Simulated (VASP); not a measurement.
Input of a VASP 6.6.1 run:

File INCAR:

```
SYSTEM = SrSiSb
ALGO     = Normal         ! electronic algorithm
EDIFF    = 1E-6           ! SCF threshold, eV
ENCUT    = 500            ! plane-wave cutoff, eV
GGA      = PE             ! functional
GGA_COMPAT= .False.      
ISIF     = 2              ! what is computed and relaxed
ISMEAR   = 1              ! smearing method
LASPH    = .True.         ! aspherical terms in the spheres
LCHARG   = .True.         ! write CHGCAR
LELF     = .True.         ! ELF
LREAL    = .False.        ! projectors in reciprocal space
LVHAR    = .True.       
LWAVE    = .False.        ! write WAVECAR
NBANDS   = 28             ! bands
NELM     = 120            ! most SCF steps
PREC     = Accurate       ! precision mode
SIGMA    = 0.0693         ! smearing width, eV
```

The input KPOINTS:

```
k-points
0
Gamma
  8 8 4
  0 0 0
```

Contents of POSCAR:

```
SrSiSb
1.0
    4.2906730000      0.0000000000      0.0000000000
    0.0000000000      4.2906730000      0.0000000000
    0.0000000000      0.0000000000      8.2947130000
Sr Si Sb
2 2 2
Direct
    0.0000000000      0.5000000000      0.2000000000
    0.5000000000      0.0000000000      0.8000000000
    0.0000000000      0.0000000000      0.0000000000
    0.5000000000      0.5000000000      0.0000000000
    0.0000000000      0.5000000000      0.7000000000
    0.5000000000      0.0000000000      0.3000000000
```

Potentials or basis: VASP PAW PBE potentials, release 64 (Sr_sv, Si, Sb).

Run with:

```bash
$ cat potpaw_PBE.64/Sr_sv/POTCAR potpaw_PBE.64/Si/POTCAR potpaw_PBE.64/Sb/POTCAR > POTCAR
$ mpirun -np 1 vasp_std > vasp.out
```

Question: What does it give for the band gap on the k mesh?

Answer: Zero (bands 19 and 20 overlap by 0.73 eV).

Question: Estimate the pressure.

Answer: 13.0 GPa.

Question: Predict the largest force.

Answer: 3.115 eV/Å.

Stress tensor (GPa, compression positive):
```
16.00  0.00  0.00
 0.00 16.00  0.00
 0.00  0.00  7.05
```

Caveat: the stress differs along the axes, from 7 to 16 GPa; spin-orbit coupling is left out, which moves the levels of the heavy elements; forces of over 1 eV/Å act on the atoms, so gaps and moduli don't describe the material at rest.

The PBE single point behind this (6 atoms in its input) took 2.3 min of wall time on one MPI rank of Intel Xeon 8481C. The host was shared with other jobs.
